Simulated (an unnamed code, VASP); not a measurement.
One calculation of HC17, two programs

File INCAR:

```
SYSTEM = HC17
ALGO = Normal ; DIPOL = 0.5 0.5 0.465
EDIFF = 1E-6 ; ENCUT = 520
GGA = PE ; IDIPOL = 3
ISIF = 2 ; ISMEAR = 0
IVDW = 12 ; LASPH = .TRUE.
LCHARG = .FALSE. ; LDIPOL = .TRUE.
LREAL = Auto ; LWAVE = .FALSE.
NBANDS = 93 ; NELM = 60
PREC = Accurate ; SIGMA = 0.05
```

The input KPOINTS:

```
k-points
0
G
  2 2 1
  0 0 0
```

Contents of POSCAR:

```
HC17
1.0
    9.8601980332      0.0000000000      0.0000000000
   -4.9300990166      8.5391819831      0.0000000000
    0.0000000000      0.0000000000     18.0016100064
C H
34 2
Direct
    0.4166666667      0.3333333333      0.4444046948
    0.4166236992      0.5832880621      0.4441867614
    0.4166753044      0.8332873451      0.4440802972
    0.4166793108      0.0833080818      0.4441103582
    0.6667076875      0.3333228856      0.4441970199
    0.6666964083      0.5833363184      0.4440346477
    0.6666922546      0.8333151633      0.4439043698
    0.6667088311      0.0833303269      0.4440663658
    0.9167026454      0.3333244628      0.4440592127
    0.9167534009      0.5833333443      0.4437561024
    0.9167572526      0.8333546688      0.4431069075
    0.9167458170      0.0833649125      0.4437578147
    0.1666421755      0.3332921934      0.4441195215
    0.1666498602      0.5833009362      0.4439906573
    0.1665956492      0.8333134194      0.4434238551
    0.1665855072      0.0832171801      0.4435535387
    0.3333072723      0.1666127420      0.4440879640
    0.3333144114      0.4166362622      0.4442692754
    0.3333161745      0.6666282268      0.4440744756
    0.3333160407      0.9166337240      0.4438916282
    0.5834011079      0.1666727434      0.4441795751
    0.5833481639      0.4166267786      0.4443368723
    0.5833354798      0.6666447258      0.4441026642
    0.5833459677      0.9166678064      0.4440926503
    0.8333734007      0.1666626289      0.4440057358
    0.8333788724      0.4166624039      0.4440530838
    0.8334398842      0.6667372778      0.4435297874
    0.8334338560      0.9166519830      0.4434817762
    0.0832790760      0.1666263733      0.4438276106
    0.0833178075      0.4166340256      0.4440895777
    0.0832861794      0.6666017924      0.4437065279
    0.0832847031      0.9166188534      0.4430842575
    0.0803706516      0.9147835858      0.6306150172
   -0.0608661467      0.8429416767      0.6318241008
    0.2055987913      0.9784952882      0.6282577474
   -0.1862013542      0.7791857781      0.6315837494
```

Input for the unnamed code:

```yaml
crystal:
  lattice:
    - [9.8601980332, 0.0, 0.0]
    - [-4.9300990166, 8.5391819831, 0.0]
    - [0.0, 0.0, 18.0016100064]
  atoms:
    - { symbol: C, position: [0.4166666667, 0.3333333333, 0.4444046948] }
    - { symbol: C, position: [0.4166236992, 0.5832880621, 0.4441867614] }
    - { symbol: C, position: [0.4166753044, 0.8332873451, 0.4440802972] }
    - { symbol: C, position: [0.4166793108, 0.0833080818, 0.4441103582] }
    - { symbol: C, position: [0.6667076875, 0.3333228856, 0.4441970199] }
    - { symbol: C, position: [0.6666964083, 0.5833363184, 0.4440346477] }
    - { symbol: C, position: [0.6666922546, 0.8333151633, 0.4439043698] }
    - { symbol: C, position: [0.6667088311, 0.0833303269, 0.4440663658] }
    - { symbol: C, position: [0.9167026454, 0.3333244628, 0.4440592127] }
    - { symbol: C, position: [0.9167534009, 0.5833333443, 0.4437561024] }
    - { symbol: C, position: [0.9167572526, 0.8333546688, 0.4431069075] }
    - { symbol: C, position: [0.916745817, 0.0833649125, 0.4437578147] }
    - { symbol: C, position: [0.1666421755, 0.3332921934, 0.4441195215] }
    - { symbol: C, position: [0.1666498602, 0.5833009362, 0.4439906573] }
    - { symbol: C, position: [0.1665956492, 0.8333134194, 0.4434238551] }
    - { symbol: C, position: [0.1665855072, 0.0832171801, 0.4435535387] }
    - { symbol: C, position: [0.3333072723, 0.166612742, 0.444087964] }
    - { symbol: C, position: [0.3333144114, 0.4166362622, 0.4442692754] }
    - { symbol: C, position: [0.3333161745, 0.6666282268, 0.4440744756] }
    - { symbol: C, position: [0.3333160407, 0.916633724, 0.4438916282] }
    - { symbol: C, position: [0.5834011079, 0.1666727434, 0.4441795751] }
    - { symbol: C, position: [0.5833481639, 0.4166267786, 0.4443368723] }
    - { symbol: C, position: [0.5833354798, 0.6666447258, 0.4441026642] }
    - { symbol: C, position: [0.5833459677, 0.9166678064, 0.4440926503] }
    - { symbol: C, position: [0.8333734007, 0.1666626289, 0.4440057358] }
    - { symbol: C, position: [0.8333788724, 0.4166624039, 0.4440530838] }
    - { symbol: C, position: [0.8334398842, 0.6667372778, 0.4435297874] }
    - { symbol: C, position: [0.833433856, 0.916651983, 0.4434817762] }
    - { symbol: C, position: [0.083279076, 0.1666263733, 0.4438276106] }
    - { symbol: C, position: [0.0833178075, 0.4166340256, 0.4440895777] }
    - { symbol: C, position: [0.0832861794, 0.6666017924, 0.4437065279] }
    - { symbol: C, position: [0.0832847031, 0.9166188534, 0.4430842575] }
    - { symbol: C, position: [0.0803706516, 0.9147835858, 0.6306150172] }
    - { symbol: C, position: [-0.0608661467, 0.8429416767, 0.6318241008] }
    - { symbol: H, position: [0.2055987913, 0.9784952882, 0.6282577474] }
    - { symbol: H, position: [-0.1862013542, 0.7791857781, 0.6315837494] }
basis:
  ecutwfc: 420
kpoints:
  mp_grid: { grid: [2, 2, 1] }
hamiltonian:
  xc: pbe
  dispersion: d3bj
scf:
  occupations: { method: gaussian, width: 0.05 }
output:
  forces: true
  eigenvalues: true
  write_density: true
  volumetric_format: npy
efield:
  axis: 3
  dipole_correction: true
  ramp_width: 0.04
```

Alike in both runs: task single point; functional PBE; dispersion D3(BJ); k mesh 2 × 2 × 1; occupations gaussian, width 0.05 eV; no spin polarisation.

|  | VASP | unnamed code |
| --- | --- | --- |
| version | VASP 6.6.1 | unnamed code |
| potentials or method | VASP PAW PBE potentials, release 64 (C, H) | scalar-relativistic, plane waves, PAW |
| plane-wave cutoff (eV) | 520 | 420 |
| valence electrons in the cell | 138 | 138 |

|  | VASP | unnamed code | unnamed code less VASP |
| --- | --- | --- | --- |
| gap on the k mesh at the Fermi level (eV) | 1.96 | 1.96 | +0.001 |
| least direct gap on the mesh (eV) | 1.96 | 1.96 | +0.001 |
| rms of the force components (eV/Å) | 0.019 | 0.012 | -0.0067 |

Atom by atom the forces differ by 0.015 eV/Å (rms over components).

Time and hardware:

|  | unnamed code | VASP |
| --- | --- | --- |
| wall time | 18 s | not given |
| run on | 4 threads | 1 core |
| processor | Intel Xeon Platinum 8259CL (Skylake/Cascade Lake) | Intel Xeon Platinum 8488C (Sapphire Rapids) |
| launch command | `dft run input.yaml --threads 4 --pin off --max-ram 10240MiB --backend cpu --events-out ev --progress --plain --runs-dir out` | `mpirun -np 1 vasp_std > vasp.out` |

Each time is that of a single run on a shared host, so it is rough. A time includes anything else that the run computed. The unnamed code was a development build.
